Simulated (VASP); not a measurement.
# SnTe2 (P4_2/mnm) in VASP: single point with HSE06

Aim: the single point of SnTe2 with HSE06.

All numbers are computed with VASP 6.6.1; they aren't measurements. Logs are shortened: lines on timing, memory, paths and dates and some standing lists are left out, and cuts for length are marked.

**1. The cell of the first run**

The structure is tetragonal, space group P4_2/mnm (No. 136). Conventional cell: a = 6.959 Å, b = 6.959 Å, c = 4.418 Å, α = 90.00°, β = 90.00°, γ = 90.00°. Within 3.9 Å of Sn (site symmetry mmm) lie 6 Te at 2.94 to 2.98 Å. Within 3.9 Å of Te (site symmetry m2m) lie 3 Sn at 2.94 to 2.98 Å and 1 Te at 3.89 Å.

**2. Single point, HSE06**

The input, POSCAR:

```
SnTe2
1.0
    6.9585660197      0.0000000000      0.0000000000
    0.0000000000      6.9585660197      0.0000000000
    0.0000000000      0.0000000000      4.4179125098
Sn Te
2 4
Direct
    0.0000000000      0.0000000000      0.0000000000
    0.5000000000      0.5000000000      0.5000000000
    0.3023537661      0.3023537661      0.0000000000
    0.1976462339      0.8023537661      0.5000000000
    0.8023537661      0.1976462339      0.5000000000
    0.6976462339      0.6976462339      0.0000000000
```

The input, INCAR.step1:

```
PREC = Accurate
ENCUT = 520
EDIFF = 1E-5
ISMEAR = -1
SIGMA = 0.02
LREAL = F
LASPH = T
NELM = 60
ALGO = Normal
ISIF = 2
LWAVE = T
NBANDS = 35
GGA = PE
```

The input, INCAR.step2:

```
PREC = Accurate
ENCUT = 520
EDIFF = 1E-7
ISMEAR = -1
SIGMA = 0.02
LREAL = F
LASPH = T
NELM = 60
ALGO = Normal
ISIF = 2
LWAVE = F
LCHARG = T
GGA = PE
LHFCALC = T
HFSCREEN = 0.2079
PRECFOCK = Fast
LELF = T
LVHAR = T
NBANDS = 35
ISTART = 1
```

The input, KPOINTS:

```
Automatic mesh
0
Gamma
  2 2 4
```

Potentials or basis: VASP PAW PBE potentials, release 64 (Sn_d, Te).

Started as:

```sh
cat potpaw_PBE.64/Sn_d/POTCAR potpaw_PBE.64/Te/POTCAR > POTCAR
cp INCAR.step1 INCAR
mpirun -np 1 vasp_std > vasp.out
cp INCAR.step2 INCAR
mpirun -np 1 vasp_std > vasp.out
```

OUTCAR:

```text
PREC = Accurate
   ENCUT = 520
   EDIFF = 1E-7
   ISMEAR = -1
   LREAL = F
   LASPH = T
   NELM = 60
   ISIF = 2
   GGA = PE
   LHFCALC = T
   HFSCREEN = 0.2079
   PRECFOCK = Fast
   ISTART = 1

 ion  position               nearest neighbor table
   1  0.000  0.000  0.000-   4 2.94   5 2.94   4 2.94   5 2.94   3 2.98   6 2.98
   2  0.500  0.500  0.500-   3 2.94   6 2.94   3 2.94   6 2.94   5 2.98   4 2.98
   3  0.302  0.302  0.000-   2 2.94   2 2.94   1 2.98
   4  0.198  0.802  0.500-   1 2.94   1 2.94   2 2.98
   5  0.802  0.198  0.500-   1 2.94   1 2.94   2 2.98
   6  0.698  0.698  0.000-   2 2.94   2 2.94   1 2.98

  LATTYP: Found a simple tetragonal cell.
 ALAT       =     6.9585660197
 C/A-ratio  =     0.6348883516

  Lattice vectors:

 A1 = (   6.9585660197,   0.0000000000,   0.0000000000)
 A2 = (   0.0000000000,   6.9585660197,   0.0000000000)
 A3 = (   0.0000000000,   0.0000000000,   4.4179125098)

Analysis of symmetry for initial positions (statically):
=====================================================================
 Subroutine PRICEL returns:
 Original cell was already a primitive cell.

 Routine SETGRP: Setting up the symmetry group for a
 simple tetragonal supercell.

 Subroutine GETGRP returns: Found 16 space group operations
 (whereof  8 operations were pure point group operations)
 out of a pool of 16 trial point group operations.

The static configuration has the point symmetry D_2h.
 The point group associated with its full space group is D_4h.

Analysis of symmetry for dynamics (positions and initial velocities):
=====================================================================
 Subroutine PRICEL returns:
 Original cell was already a primitive cell.

 Routine SETGRP: Setting up the symmetry group for a
 simple tetragonal supercell.

 Subroutine GETGRP returns: Found 16 space group operations
 (whereof  8 operations were pure point group operations)
 out of a pool of 16 trial point group operations.

The dynamic configuration has the point symmetry D_2h.
 The point group associated with its full space group is D_4h.

 Subroutine INISYM returns: Found 16 space group operations
 (whereof  8 operations are pure point group operations),
 and found     1 'primitive' translations

----------------------------------------------------------------------------------------

                                     Primitive cell

  volume of cell :     213.9226

  direct lattice vectors                    reciprocal lattice vectors
     6.958566020  0.000000000  0.000000000     0.143707769  0.000000000  0.000000000
     0.000000000  6.958566020  0.000000000     0.000000000  0.143707769  0.000000000
     0.000000000  0.000000000  4.417912510     0.000000000  0.000000000  0.226351246

  length of vectors
     6.958566020  6.958566020  4.417912510     0.143707769  0.143707769  0.226351246

  position of ions in fractional coordinates (direct lattice)
     0.000000000  0.000000000  0.000000000
     0.500000000  0.500000000  0.500000000
     0.302353766  0.302353766  0.000000000
     0.197646234  0.802353766  0.500000000
     0.802353766  0.197646234  0.500000000
     0.697646234  0.697646234  0.000000000

  ion indices of the primitive-cell ions
   primitive index   ion index
                 1           1
                 2           2
                 3           3
                 4           4
                 5           5
                 6           6

----------------------------------------------------------------------------------------

 KPOINTS: Automatic mesh

Automatic generation of k-mesh.
 Grid dimensions read from file:
 generate k-points for:    2    2    4

 Generating k-lattice:

  Cartesian coordinates                     Fractional coordinates (reciprocal lattice)
     0.071853885  0.000000000  0.000000000     0.500000000  0.000000000  0.000000000
     0.000000000  0.071853885  0.000000000     0.000000000  0.500000000  0.000000000
     0.000000000  0.000000000  0.056587811     0.000000000  0.000000000  0.250000000

  Length of vectors
     0.071853885  0.071853885  0.056587811

  Shift w.r.t. Gamma in fractional coordinates (k-lattice)
     0.000000000  0.000000000  0.000000000

 Subroutine IBZKPT returns following result:
 ===========================================

 Found      9 irreducible k-points:

 Following reciprocal coordinates:
            Coordinates               Weight
  0.000000  0.000000  0.000000      1.000000
  0.500000  0.000000  0.000000      2.000000
  0.500000  0.500000  0.000000      1.000000
  0.000000  0.000000  0.250000      2.000000
  0.500000  0.000000  0.250000      4.000000
  0.500000  0.500000  0.250000      2.000000
  0.000000  0.000000  0.500000      1.000000
  0.500000  0.000000  0.500000      2.000000
  0.500000  0.500000  0.500000      1.000000
   k-points           NKPTS =      9   k-points in BZ     NKDIM =     16   number of bands    NBANDS=     35
   number of dos      NEDOS =    301   number of ions     NIONS =      6
   total plane-waves  NPLWV = 104976
   dimension x,y,z NGX =    54 NGY =   54 NGZ =   36
   dimension x,y,z NGXF=   108 NGYF=  108 NGZF=   72
   ions per type =               2   4
   NGX,Y,Z   is equivalent  to a cutoff of  12.90, 12.90, 13.55 a.u.
   NGXF,Y,Z  is equivalent  to a cutoff of  25.80, 25.80, 27.09 a.u.
 SYSTEM =  unknown system
   PREC   = accura    normal or accurate (medium, high low for compatibility)
   ISTART =      1    job   : 0-new  1-cont  2-samecut
   ICHARG =      0    charge: 1-file 2-atom 10-const
   ISPIN  =      1    spin polarized calculation?
   LNONCOLLINEAR =      F non collinear calculations
   LSORBIT =      F    spin-orbit coupling
   LASPH  =      T    aspherical Exc in radial PAW
   ENCUT  =  520.0 eV  38.22 Ry    6.18 a.u.  12.94 12.94  8.21*2*pi/ulx,y,z
   NELM   =     60;   NELMIN=  2; NELMDL=  0     # of ELM steps
   EDIFF  = 0.1E-06   stopping-criterion for ELM
   LREAL  =      F    real-space projection
   EDIFFG = 0.1E-05   stopping-criterion for IOM
   NSW    =      0    number of steps for IOM
   IBRION =     -1    ionic relax: 0-MD 1-quasi-New 2-CG
   NFREE  =      0    steps in history (QN), initial steepest desc. (CG)
   ISIF   =      2    stress and relaxation
   ISYM   =      3    0-nonsym 1-usesym 2-fastsym
   POTIM  = 0.5000    time-step for ionic-motion
   TEBEG  =    0.0;   TEEND  =   0.0 temperature during run
   PSTRESS=    0.0 pullay stress
   NELECT =      52.0000    total number of electrons
   NUPDOWN=      -1.0000    fix difference up-down
   EMIN   =  10.00;   EMAX   =-10.00  energy-range for DOS
   EFERMI =   0.00;   METHOD = LEGACY
   ISMEAR =    -1;   SIGMA  =   0.02  broadening in eV -4-tet -1-fermi 0-gaus
   EFERMI_NEDOS =   21; number of points for ismear=-14 and -15
   IALGO  =     38    algorithm
   IMIX   =      1    mixing-type and parameters
     AMIX     =   0.40;   BMIX     =  1.00
     AMIX_MAG =   1.60;   BMIX_MAG =  1.00
  volume/ion in A,a.u.               =      35.65       240.60
  Fermi-wavevector in a.u.,A,eV,Ry     =   1.021701  1.930735 14.202748  1.043873
  Thomas-Fermi vector in A             =   2.155340
   LORBIT       =      0    0 simple, 1 ext, 2 COOP (PROOUT), +10 PAW based schemes
   GGA     = PE    functional components
   LHFCALC =     T    Hartree Fock is set to
   PRECFOCK=fast      Normal, Fast or Accurate (Low or Medium for compatibility)
   ENCUT4O =  -1.0   cutoff for four orbital integrals eV
   NKREDX  =     1    reduce k-point grid by
   NKREDY  =     1    reduce k-point grid by
   NKREDZ  =     1    reduce k-point grid by
   AEXX    =    0.2500 exact exchange contribution
   HFSCREEN=    0.2079 screening length (either q_TF or 0.3 A-1)
   HFSCREENC=   0.2079 screening length for correlation (either q_TF or 0.3 A-1)
   ENCUTFOCK=  -1.0 apply spherical cutoff to Coloumb kernel
   IVDW    =     0    specifies the selected vdW correction
   LEPSILON=     F    determine dielectric tensor
   LRPA    =     F    only Hartree local field effects (RPA)
 non-spin polarized calculation
  energy-cutoff  :      520.00
  volume of cell :      213.92
 maximum number of plane-waves:      5788
 NGX is ok and might be reduce to    54

 number of electron      51.9999978 magnetization

 Free energy of the ion-electron system (eV)
  ---------------------------------------------------
  ext. energy  EPLUGINS =         0.00000000
  ---------------------------------------------------
  free energy    TOTEN  =       -24.23110020 eV

  energy without entropy =      -24.23107346  energy(sigma->0) =      -24.23108683

 E-fermi :   4.4774     XC(G=0):  -7.3217

 val. band max:        4.3123163150   @ k =   0.0000   0.0000   0.2500
 cond. band min:       4.6553433313   @ k =   0.0000   0.0000   0.2500
 fundamental gap:      0.3430270163
 Fermi energy:         4.4774254919

 k-point     1 :       0.0000    0.0000    0.0000
  band No.  band energies     occupation
      1     -19.7805      2.00000
      2     -19.7739      2.00000
      3     -19.7249      2.00000
      4     -19.7249      2.00000
      5     -19.7125      2.00000
      6     -19.7111      2.00000
[... 27 lines left out ...]
     34       9.9072      0.00000
     35      10.0071      0.00000

 k-point     2 :       0.5000    0.0000    0.0000
  band No.  band energies     occupation
      1     -19.7772      2.00000
      2     -19.7772      2.00000
      3     -19.7248      2.00000
      4     -19.7248      2.00000
      5     -19.7118      2.00000
      6     -19.7118      2.00000
[... 27 lines left out ...]
     34       8.3898      0.00000
     35      11.1652      0.00000

 k-point     3 :       0.5000    0.5000    0.0000
  band No.  band energies     occupation
      1     -19.7772      2.00000
      2     -19.7772      2.00000
      3     -19.7249      2.00000
      4     -19.7249      2.00000
      5     -19.7118      2.00000
      6     -19.7118      2.00000
[... 27 lines left out ...]
     34       9.3236      0.00000
     35      11.1182      0.00000

 k-point     4 :       0.0000    0.0000    0.2500
  band No.  band energies     occupation
      1     -19.7759      2.00000
      2     -19.7711      2.00000
      3     -19.7313      2.00000
      4     -19.7313      2.00000
      5     -19.7120      2.00000
      6     -19.7116      2.00000
[... 27 lines left out ...]
     34      10.4523      0.00000
     35      10.9928      0.00000

 k-point     5 :       0.5000    0.0000    0.2500
  band No.  band energies     occupation
      1     -19.7737      2.00000
      2     -19.7737      2.00000
      3     -19.7311      2.00000
      4     -19.7311      2.00000
      5     -19.7118      2.00000
      6     -19.7118      2.00000
[... 27 lines left out ...]
     34       9.7130      0.00000
     35      11.0065      0.00000

 k-point     6 :       0.5000    0.5000    0.2500
  band No.  band energies     occupation
      1     -19.7736      2.00000
      2     -19.7736      2.00000
      3     -19.7313      2.00000
      4     -19.7313      2.00000
      5     -19.7116      2.00000
      6     -19.7116      2.00000
[... 27 lines left out ...]
     34       9.5660      0.00000
     35      10.5702      0.00000

 k-point     7 :       0.0000    0.0000    0.5000
  band No.  band energies     occupation
      1     -19.7701      2.00000
      2     -19.7701      2.00000
      3     -19.7376      2.00000
      4     -19.7376      2.00000
      5     -19.7131      2.00000
      6     -19.7131      2.00000
[... 27 lines left out ...]
     34      10.5860      0.00000
     35      11.7058      0.00000

 k-point     8 :       0.5000    0.0000    0.5000
  band No.  band energies     occupation
      1     -19.7705      2.00000
      2     -19.7705      2.00000
      3     -19.7373      2.00000
      4     -19.7373      2.00000
      5     -19.7132      2.00000
      6     -19.7132      2.00000
[... 27 lines left out ...]
     34       9.8842      0.00000
     35      12.0145      0.00000

 k-point     9 :       0.5000    0.5000    0.5000
  band No.  band energies     occupation
      1     -19.7702      2.00000
      2     -19.7702      2.00000
      3     -19.7376      2.00000
      4     -19.7376      2.00000
      5     -19.7131      2.00000
      6     -19.7131      2.00000
[... 27 lines left out ...]
     34      10.4615      0.00000
     35      10.6028      0.00000

------------------------ aborting loop because EDIFF is reached ----------------------------------------

  FORCE on cell =-STRESS in cart. coord.  units (eV):
  Direction    XX          YY          ZZ          XY          YZ          ZX
  --------------------------------------------------------------------------------------
  -------------------------------------------------------------------------------------
  Total       -0.9698390     -0.9698390     -2.5885802     -0.0000000      0.0000000      0.0000000
  in kB       -7.2636280     -7.2636280    -19.3872221     -0.0000000      0.0000000      0.0000000
  external PRESSURE =     -11.3048261 kB  Pullay stress =       0.0000000 kB

 VOLUME and BASIS-vectors are now :
 -----------------------------------------------------------------------------
  energy-cutoff  :      520.00
  volume of cell :      213.92
      direct lattice vectors                 reciprocal lattice vectors
     6.958566020  0.000000000  0.000000000     0.143707769  0.000000000  0.000000000
     0.000000000  6.958566020  0.000000000     0.000000000  0.143707769  0.000000000
     0.000000000  0.000000000  4.417912510     0.000000000  0.000000000  0.226351246

 POSITION                                       TOTAL-FORCE (eV/Angst)
 -----------------------------------------------------------------------------------
      0.00000      0.00000      0.00000         0.000000      0.000000      0.000000
      3.47928      3.47928      2.20896         0.000000      0.000000      0.000000
      2.10395      2.10395      0.00000         0.217075      0.217075      0.000000
      1.37533      5.58323      2.20896        -0.217075      0.217075      0.000000
      5.58323      1.37533      2.20896         0.217075     -0.217075      0.000000
      4.85462      4.85462      0.00000        -0.217075     -0.217075      0.000000
 -----------------------------------------------------------------------------------
    total drift:                               -0.000000      0.000002      0.000000

  FREE ENERGIE OF THE ION-ELECTRON SYSTEM (eV)
  ---------------------------------------------------
  free  energy   TOTEN  =       -24.2311001969 eV

  energy  without entropy=      -24.2310734626  energy(sigma->0) =      -24.23108683
```

Wall time 40 min (1 thread of Intel Xeon (Emerald Rapids), shared host); peak memory 0.47 GiB.

What came out:

* Free energy: -24.2311 eV
* Pressure: -1.1 GPa
* Largest force: 0.307 eV/Å
* Band gap on the k mesh: 0.34 eV

Forces on the atoms (eV/Å):
```
Sn   0.000  0.000  0.000
Sn   0.000  0.000  0.000
Te   0.217  0.217  0.000
Te  -0.217  0.217  0.000
Te   0.217 -0.217  0.000
Te  -0.217 -0.217  0.000
```

Stress tensor (GPa, compression positive):
```
-0.73  0.00  0.00
 0.00 -0.73  0.00
 0.00  0.00 -1.94
```

Levels at points of the mesh, in eV from the valence-band top:
```csv
k point,band 24,band 25,band 26,band 27,band 28,band 29
"(0.00, 0.00, 0.00)",-0.78,-0.06,-0.06,0.68,1.09,2.35
"(0.50, 0.00, 0.00)",-0.58,-0.21,-0.21,0.39,0.39,3.11
"(0.50, 0.50, 0.00)",-0.96,-0.86,-0.86,0.45,0.45,3.34
"(0.00, 0.00, 0.50)",-1.43,-1.28,-1.28,0.80,0.80,5.23
"(0.50, 0.00, 0.50)",-0.73,-0.39,-0.39,1.56,1.56,2.18
"(0.50, 0.50, 0.50)",-0.80,-0.61,-0.61,0.35,0.35,4.22
```

Caveat: the k points lie up to 0.45 Å⁻¹ apart; the structure was generated, so it needn't be the stable form of SnTe2; the PAW data sets were made with another functional, which shifts forces and pressure a little; spin-orbit coupling is left out, which moves the levels of the heavy elements. A k mesh can miss the band edges.
